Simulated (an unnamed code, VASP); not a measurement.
## One calculation of WSe2, two programs

Contents of POSCAR:

```
WSe2
1.0
    3.2996683534      0.0000000000      0.0000000000
   -1.6498341767      2.8575966181      0.0000000000
    0.0000000000      0.0000000000     13.1485346418
W Se
2 4
Direct
    0.6666666667      0.3333333333      0.7500000000
    0.3333333333      0.6666666667      0.2500000000
    0.3333333333      0.6666666667      0.8766615397
    0.6666666667      0.3333333333      0.3766615397
    0.3333333333      0.6666666667      0.6233384603
    0.6666666667      0.3333333333      0.1233384603
```

The input INCAR.step1:

```
SYSTEM = WSe2
PREC     = Accurate       ! precision mode
ENCUT    = 520            ! plane-wave cutoff, eV
EDIFF    = 1E-5           ! SCF threshold, eV
ISMEAR   = 0              ! smearing method
SIGMA    = 0.01           ! smearing width, eV
LREAL    = .FALSE.        ! projectors in reciprocal space
LASPH    = .TRUE.         ! aspherical terms in the spheres
NELM     = 100            ! most SCF steps
ALGO     = Normal         ! electronic algorithm
ISIF     = 2              ! what is computed and relaxed
LWAVE    = .TRUE.         ! write WAVECAR
NBANDS   = 35             ! bands
GGA      = PE             ! functional
KPAR     = 4
```

File INCAR.step2:

```
SYSTEM = WSe2
PREC     = Accurate       ! precision mode
ENCUT    = 520            ! plane-wave cutoff, eV
EDIFF    = 1E-6           ! SCF threshold, eV
ISMEAR   = 0              ! smearing method
SIGMA    = 0.01           ! smearing width, eV
LREAL    = .FALSE.        ! projectors in reciprocal space
LASPH    = .TRUE.         ! aspherical terms in the spheres
NELM     = 100            ! most SCF steps
ALGO     = Normal         ! electronic algorithm
ISIF     = 2              ! what is computed and relaxed
LWAVE    = .FALSE.        ! write WAVECAR
LCHARG   = .TRUE.         ! write CHGCAR
GGA      = PE             ! functional
LHFCALC  = .TRUE.         ! exact exchange
AEXX     = 1.0            ! exact-exchange fraction
HFSCREEN = 0.1            ! screening, 1/A
PRECFOCK = Fast         
LVHAR    = .TRUE.       
NBANDS   = 35             ! bands
ISTART   = 1            
ALDAC    = 1.0          
AGGAC    = 1.0          
KPAR     = 4
```

KPOINTS

```
Automatic mesh
0
G
  6 6 2
  0 0 0
```

Input for the unnamed code:

```yaml
crystal:
  lattice:
    - [3.2996683534, 0.0, 0.0]
    - [-1.6498341767, 2.8575966181, 0.0]
    - [0.0, 0.0, 13.1485346418]
  atoms:
    - { symbol: W, position: [0.6666666667, 0.3333333333, 0.75] }
    - { symbol: W, position: [0.3333333333, 0.6666666667, 0.25] }
    - { symbol: Se, position: [0.3333333333, 0.6666666667, 0.8766615397] }
    - { symbol: Se, position: [0.6666666667, 0.3333333333, 0.3766615397] }
    - { symbol: Se, position: [0.3333333333, 0.6666666667, 0.6233384603] }
    - { symbol: Se, position: [0.6666666667, 0.3333333333, 0.1233384603] }
kpoints:
  mp_grid: { grid: [6, 6, 2] }
hamiltonian:
  xc: { exchange: pbe, correlation: pbe, exx: { coeff: 1.0, omega: 0.1 } }
scf:
  occupations: { method: fixed }
  n_extra_bands: 5
output:
  forces: true
  stress: true
  eigenvalues: true
```

Alike in both runs: task single point; functional PBE-based screened hybrid with a share of 1.0 of exact exchange and HFSCREEN = 0.1; k mesh 6 × 6 × 2; no spin polarisation.

|  | VASP | unnamed code |
| --- | --- | --- |
| version | VASP 6.6.1 | unnamed code |
| potentials or method | VASP PAW PBE potentials, release 64 (W_sv, Se) | plane waves |
| plane-wave cutoff (eV) | 520 | 420 |
| occupations | gaussian, width 0.01 eV | fixed |
| valence electrons in the cell | 52 | 92 |

The unnamed code gave:

```
gap on the k mesh at the Fermi level (eV)                     : 4.33
pressure (GPa)                                                : -13.3
traceless stress, the component that is largest in VASP (GPa) : -0.49
rms of the force components (eV/Å)                            : 0.828
```

Estimate VASP's values.

gap on the k mesh at the Fermi level (eV): 4.33; pressure (GPa): -15.6; traceless stress, the component that is largest in VASP (GPa): -0.94; rms of the force components (eV/Å): 0.976.

VASP's potentials were made for PBE, not for PBE-based screened hybrid. Atom by atom the forces differ by 0.148 eV/Å (rms over components). VASP's potentials hold 52 valence electrons a cell and the unnamed code's 92, so a difference there can come from the potentials and not from the codes. The unnamed code's warnings: stress exchange threshold loose, stress scf threshold loose.

Spin-orbit coupling is off throughout.

Run times:

- unnamed code: 102 s of wall time on 4 threads of an Arm Neoverse N1, started by `dft run input.yaml --threads 4 --pin off --max-ram 5529MiB --backend cpu --events-out ev --progress --plain --runs-dir out`.

Each run was timed once on a host shared with other jobs, which can slow it. A time includes anything else that the run computed. The unnamed code was a development build. These times show the scale of the cost.
